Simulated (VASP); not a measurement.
# La3Hf (Pm-3m) in VASP: a series of runs

Runs on La3Hf. Level: r2SCAN. Tasks: relaxation of cell and atoms.

Program: VASP 6.6.1. These are calculated values, not measurements. Logs are shortened: lines on timing, memory, paths and dates and some standing lists are left out, and cuts for length are marked.

## 1. The cell of the first run

It takes space group Pm-3m (No. 221, cubic). Conventional cell: a = 5.045 Å, b = 5.045 Å, c = 5.045 Å, α = 90.00°, β = 90.00°, γ = 90.00°. Within 4.7 Å of Hf (site symmetry m-3m) lie 12 La at 3.57 Å. Within 4.7 Å of La (site symmetry 4/mmm) lie 4 Hf at 3.57 Å and 8 La at 3.57 Å.

## 2. Relaxation of cell and atoms, r2SCAN, target pressure 10 GPa, at which the enthalpy is minimised

Contents of POSCAR:

```
La3Hf
1.0
    5.0451320000      0.0000000000      0.0000000000
    0.0000000000      5.0451320000      0.0000000000
    0.0000000000      0.0000000000      5.0451320000
Hf La
1 3
Direct
    0.0000000000      0.0000000000      0.0000000000
    0.5000000000      0.5000000000      0.0000000000
    0.5000000000      0.0000000000      0.5000000000
    0.0000000000      0.5000000000      0.5000000000
```

Contents of INCAR.step1:

```
SYSTEM = La3Hf
PREC = Accurate ; ENCUT = 550
ISMEAR = -1 ; SIGMA = 0.05
LREAL = .FALSE. ; LASPH = .TRUE.
NELM = 200 ; GGA = PE
ALGO = Normal ; EDIFF = 1E-5
LWAVE = .TRUE. ; LCHARG = .FALSE.
GGA_COMPAT = .FALSE. ; IBRION = 2
ISIF = 3 ; EDIFFG = -0.005
NELMIN = 4 ; NSW = 100
LMAXMIX = 6
```

Contents of INCAR.step2:

```
SYSTEM = La3Hf
PREC = Accurate ; ENCUT = 550
EDIFF = 1E-7 ; ISMEAR = -1
SIGMA = 0.05 ; LREAL = .FALSE.
LASPH = .TRUE. ; NELM = 200
ALGO = Normal ; ISIF = 3
LWAVE = .FALSE. ; LCHARG = .FALSE.
METAGGA = R2SCAN ; LMIXTAU = .TRUE.
IBRION = 2 ; NSW = 60
EDIFFG = -0.01 ; PSTRESS = 100.0
ISTART = 1 ; GGA_COMPAT = .FALSE.
NELMIN = 4 ; LMAXMIX = 6
```

Contents of KPOINTS:

```
Automatic mesh
0
G
  5 5 5
  0 0 0
```

Potentials or basis: VASP PAW PBE potentials, release 64 (Hf_pv, La).

On the command line:

```console
> cat potpaw_PBE.64/Hf_pv/POTCAR potpaw_PBE.64/La/POTCAR > POTCAR
> cp INCAR.step1 INCAR
> mpirun -np 1 vasp_std > vasp.out
> cp INCAR.step2 INCAR
> mpirun -np 1 vasp_std > vasp.out
```

OUTCAR:

```text
SYSTEM = La3Hf
   PREC = Accurate
   ENCUT = 550
   EDIFF = 1E-7
   ISMEAR = -1
   LREAL = .FALSE.
   LASPH = .TRUE.
   NELM = 200
   ISIF = 3
   METAGGA = R2SCAN
   IBRION = 2
   NSW = 60
   EDIFFG = -0.01
   PSTRESS = 100.0
   ISTART = 1
   NELMIN = 4

 ion  position               nearest neighbor table
   1  0.000  0.000  0.000-   2 3.57   3 3.57   4 3.57   3 3.57   4 3.57   2 3.57   4 3.57   4 3.57
                             2 3.57   3 3.57   3 3.57   2 3.57
   2  0.500  0.500  0.000-   1 3.57   3 3.57   4 3.57   3 3.57   4 3.57   1 3.57   3 3.57   3 3.57
                             1 3.57   4 3.57   4 3.57   1 3.57
   3  0.500  0.000  0.500-   1 3.57   2 3.57   4 3.57   1 3.57   2 3.57   2 3.57   4 3.57   2 3.57
                             1 3.57   4 3.57   1 3.57   4 3.57
   4  0.000  0.500  0.500-   1 3.57   2 3.57   3 3.57   1 3.57   2 3.57   1 3.57   3 3.57   1 3.57
                             2 3.57   3 3.57   2 3.57   3 3.57

  LATTYP: Found a simple cubic cell.
 ALAT       =     5.0451320000

  Lattice vectors:

 A1 = (   5.0451320000,   0.0000000000,   0.0000000000)
 A2 = (   0.0000000000,   5.0451320000,   0.0000000000)
 A3 = (   0.0000000000,   0.0000000000,   5.0451320000)

Analysis of symmetry for initial positions (statically):
=====================================================================
 Subroutine PRICEL returns:
 Original cell was already a primitive cell.

 Routine SETGRP: Setting up the symmetry group for a
 simple cubic supercell.

 Subroutine GETGRP returns: Found 48 space group operations
 (whereof 48 operations were pure point group operations)
 out of a pool of 48 trial point group operations.

The static configuration has the point symmetry O_h .

Analysis of symmetry for dynamics (positions and initial velocities):
=====================================================================
 Subroutine PRICEL returns:
 Original cell was already a primitive cell.

 Routine SETGRP: Setting up the symmetry group for a
 simple cubic supercell.

 Subroutine GETGRP returns: Found 48 space group operations
 (whereof 48 operations were pure point group operations)
 out of a pool of 48 trial point group operations.

The dynamic configuration has the point symmetry O_h .

 Subroutine INISYM returns: Found 48 space group operations
 (whereof 48 operations are pure point group operations),
 and found     1 'primitive' translations

----------------------------------------------------------------------------------------

                                     Primitive cell

  volume of cell :     128.4155

  direct lattice vectors                    reciprocal lattice vectors
     5.045132000  0.000000000  0.000000000     0.198210869  0.000000000  0.000000000
     0.000000000  5.045132000  0.000000000     0.000000000  0.198210869  0.000000000
     0.000000000  0.000000000  5.045132000     0.000000000  0.000000000  0.198210869

  length of vectors
     5.045132000  5.045132000  5.045132000     0.198210869  0.198210869  0.198210869

  position of ions in fractional coordinates (direct lattice)
     0.000000000  0.000000000  0.000000000
     0.500000000  0.500000000  0.000000000
     0.500000000  0.000000000  0.500000000
     0.000000000  0.500000000  0.500000000

  ion indices of the primitive-cell ions
   primitive index   ion index
                 1           1
                 2           2
                 3           3
                 4           4

----------------------------------------------------------------------------------------

 KPOINTS: Automatic mesh

Automatic generation of k-mesh.
 Grid dimensions read from file:
 generate k-points for:    5    5    5

 Generating k-lattice:

  Cartesian coordinates                     Fractional coordinates (reciprocal lattice)
     0.039642174  0.000000000  0.000000000     0.200000000  0.000000000  0.000000000
     0.000000000  0.039642174  0.000000000     0.000000000  0.200000000  0.000000000
     0.000000000  0.000000000  0.039642174     0.000000000  0.000000000  0.200000000

  Length of vectors
     0.039642174  0.039642174  0.039642174

  Shift w.r.t. Gamma in fractional coordinates (k-lattice)
     0.000000000  0.000000000  0.000000000

 Subroutine IBZKPT returns following result:
 ===========================================

 Found     10 irreducible k-points:

 Following reciprocal coordinates:
            Coordinates               Weight
  0.000000  0.000000  0.000000      1.000000
  0.200000  0.000000  0.000000      6.000000
  0.400000  0.000000  0.000000      6.000000
  0.200000  0.200000  0.000000     12.000000
  0.400000  0.200000  0.000000     24.000000
  0.400000  0.400000  0.000000     12.000000
  0.200000  0.200000  0.200000      8.000000
  0.400000  0.200000  0.200000     24.000000
  0.400000  0.400000  0.200000     24.000000
  0.400000  0.400000  0.400000      8.000000
   k-points           NKPTS =     10   k-points in BZ     NKDIM =     10   number of bands    NBANDS=     25
   number of dos      NEDOS =    301   number of ions     NIONS =      4
   total plane-waves  NPLWV =  64000
   dimension x,y,z NGX =    40 NGY =   40 NGZ =   40
   dimension x,y,z NGXF=    80 NGYF=   80 NGZF=   80
   ions per type =               1   3
   NGX,Y,Z   is equivalent  to a cutoff of  13.18, 13.18, 13.18 a.u.
   NGXF,Y,Z  is equivalent  to a cutoff of  26.36, 26.36, 26.36 a.u.
 SYSTEM =  La3Hf
   PREC   = accura    normal or accurate (medium, high low for compatibility)
   ISTART =      1    job   : 0-new  1-cont  2-samecut
   ICHARG =      0    charge: 1-file 2-atom 10-const
   ISPIN  =      1    spin polarized calculation?
   LNONCOLLINEAR =      F non collinear calculations
   LSORBIT =      F    spin-orbit coupling
   LASPH  =      T    aspherical Exc in radial PAW
   ENCUT  =  550.0 eV  40.42 Ry    6.36 a.u.   9.65  9.65  9.65*2*pi/ulx,y,z
   NELM   =    200;   NELMIN=  4; NELMDL=  0     # of ELM steps
   EDIFF  = 0.1E-06   stopping-criterion for ELM
   LREAL  =      F    real-space projection
   EDIFFG = -.1E-01   stopping-criterion for IOM
   NSW    =     60    number of steps for IOM
   IBRION =      2    ionic relax: 0-MD 1-quasi-New 2-CG
   NFREE  =      1    steps in history (QN), initial steepest desc. (CG)
   ISIF   =      3    stress and relaxation
   ISYM   =      2    0-nonsym 1-usesym 2-fastsym
   POTIM  = 0.5000    time-step for ionic-motion
   TEBEG  =    0.0;   TEEND  =   0.0 temperature during run
   PSTRESS=  100.0 pullay stress
   NELECT =      43.0000    total number of electrons
   NUPDOWN=      -1.0000    fix difference up-down
   EMIN   =  10.00;   EMAX   =-10.00  energy-range for DOS
   EFERMI =   0.00;   METHOD = LEGACY
   ISMEAR =    -1;   SIGMA  =   0.05  broadening in eV -4-tet -1-fermi 0-gaus
   EFERMI_NEDOS =   21; number of points for ismear=-14 and -15
   IALGO  =     38    algorithm
   IMIX   =      4    mixing-type and parameters
     AMIX     =   0.40;   BMIX     =  1.00
     AMIX_MAG =   1.60;   BMIX_MAG =  1.00
  volume/ion in A,a.u.               =      32.10       216.65
  Fermi-wavevector in a.u.,A,eV,Ry     =   1.136820  2.148279 17.583628  1.292360
  Thomas-Fermi vector in A             =   2.273525
   LORBIT       =      0    0 simple, 1 ext, 2 COOP (PROOUT), +10 PAW based schemes
   METAGGA = R2SCAN    functional components
   LHFCALC =     F    Hartree Fock is set to
   AEXX    =    0.0000 exact exchange contribution
   IVDW    =     0    specifies the selected vdW correction
   LEPSILON=     F    determine dielectric tensor
   LRPA    =     F    only Hartree local field effects (RPA)
 conjugate gradient relaxation of ions
 non-spin polarized calculation
  energy-cutoff  :      550.00
  volume of cell :      128.42
 maximum number of plane-waves:      3791
 NGX is ok and might be reduce to    40

--------------------------------------- Ionic step        1  -------------------------------------------

 number of electron      42.9999997 magnetization

 Free energy of the ion-electron system (eV)
  ---------------------------------------------------
  ext. energy  EPLUGINS =         0.00000000
  ---------------------------------------------------
  free energy    TOTEN  =      -133.50489114 eV

  energy without entropy =     -133.46506422  energy(sigma->0) =     -133.48497768

------------------------ aborting loop because EDIFF is reached ----------------------------------------

  FORCE on cell =-STRESS in cart. coord.  units (eV):
  Direction    XX          YY          ZZ          XY          YZ          ZX
  --------------------------------------------------------------------------------------
  -------------------------------------------------------------------------------------
  Total       -0.0805196     -0.0805196     -0.0805196      0.0000000      0.0000000      0.0000000
  in kB       -1.0046030     -1.0046030     -1.0046030      0.0000000      0.0000000      0.0000000
  external PRESSURE =    -101.0046030 kB  Pullay stress =     100.0000000 kB
[... 25 lines left out ...]
  enthalpy is  TOTEN    =      -125.4898267027 eV   P V=        8.0150644368

--------------------------------------- Ionic step        2  -------------------------------------------

 number of electron      42.9999996 magnetization

 E-fermi :  11.1439     XC(G=0): -12.3377

 val. band max:       11.1394136324   @ k =   0.4000   0.4000   0.2000
 cond. band min:      11.1778724007   @ k =   0.4000   0.4000   0.2000
 fundamental gap:      0.0384587683
 Fermi energy:        11.1439256210

 k-point     1 :       0.0000    0.0000    0.0000
  band No.  band energies     occupation
      1     -22.6692      2.00000
      2     -21.5808      2.00000
      3     -21.5808      2.00000
      4     -20.6970      2.00000
      5     -20.6970      2.00000
      6     -20.6970      2.00000
[... 346 lines left out ...]
  enthalpy is  TOTEN    =      -126.3201242398 eV   P V=        6.5493108525

--------------------------------------- Ionic step        4  -------------------------------------------

 number of electron      43.0000000 magnetization

 Free energy of the ion-electron system (eV)
  ---------------------------------------------------
  ext. energy  EPLUGINS =         0.00000000
  ---------------------------------------------------
  free energy    TOTEN  =      -132.84233008 eV

  energy without entropy =     -132.79293421  energy(sigma->0) =     -132.81763214

 E-fermi :   9.9311     XC(G=0): -11.8011

 val. band max:        9.9284912008   @ k =   0.4000   0.4000   0.2000
 cond. band min:       9.9552627659   @ k =   0.4000   0.2000   0.2000
 fundamental gap:      0.0267715651
 Fermi energy:         9.9310586813

 k-point     1 :       0.0000    0.0000    0.0000
  band No.  band energies     occupation
      1     -23.7959      2.00000
      2     -23.0230      2.00000
      3     -23.0230      2.00000
      4     -22.0471      2.00000
      5     -22.0471      2.00000
      6     -22.0471      2.00000
[... 300 lines left out ...]
  FREE ENERGIE OF THE ION-ELECTRON SYSTEM (eV)
  ---------------------------------------------------
  free  energy   TOTEN  =      -132.8423300809 eV

  energy  without entropy=     -132.7929342064  energy(sigma->0) =     -132.81763214

  enthalpy is  TOTEN    =      -126.3203463020 eV   P V=        6.5219837789

 reached required accuracy - stopping structural energy minimisation
```

Wall time 14 min (1 thread of Oxide Virtual Turin-like, shared host); peak memory 0.26 GiB.

Results:

- Free energy: -132.8423 eV
- Relaxed volume: 26.12 Å³/atom
- Relaxed cell: a = 4.710 Å, b = 4.710 Å, c = 4.710 Å, α = 90.00°, β = 90.00°, γ = 90.00°
- Space group after relaxing (to 0.1 Å): Pm-3m (No. 221)
- Energy change on relaxing (the run minimises the enthalpy): +165.6 meV/atom
- Ionic steps: 4
- Pressure after relaxing: 10.0 GPa
- Band gap on the k mesh: zero (an odd number of electrons rules out a gap without spin polarisation)

The path:
| step | energy change (eV) | largest force (eV/Å) | pressure (GPa) | volume (Å³) |
| --- | --- | --- | --- | --- |
| 1 | 0.0000 | 0.0000 | -0.10 | 128.42 |
| 2 | 1.5327 | 0.0000 | 18.25 | 94.35 |
| 3 | 0.6355 | 0.0000 | 9.79 | 104.93 |
| 4 | 0.6626 | 0.0000 | 10.05 | 104.49 |

Final structure:
```
Hf La
1.0
     4.71010    0.00000    0.00000
     0.00000    4.71010    0.00000
     0.00000    0.00000    4.71010
Hf La
1 3
Direct
  0.00000 0.00000 0.00000
  0.50000 0.50000 0.00000
  0.50000 0.00000 0.50000
  0.00000 0.50000 0.50000
```

Levels at points of the mesh, in eV from the Fermi level:
| k point | band 20 | band 21 | band 22 | band 23 | band 24 | band 25 |
| --- | --- | --- | --- | --- | --- | --- |
| (0.00, 0.00, 0.00) | -2.39 | -2.39 | -2.39 | 1.65 | 1.65 | 1.65 |

Caveat: the cell is relaxed towards a set pressure, so the run minimises the enthalpy, not the energy; the volume moved by over 15 % at a fixed basis, so the end points are rough; the PAW data sets were made with another functional, which shifts forces and pressure a little; spin-orbit coupling is left out, which moves the levels of the heavy elements.

(Part 1 of 2 ends here.)

The gap in the log of VASP goes by the Fermi energy; the results here count the filled bands.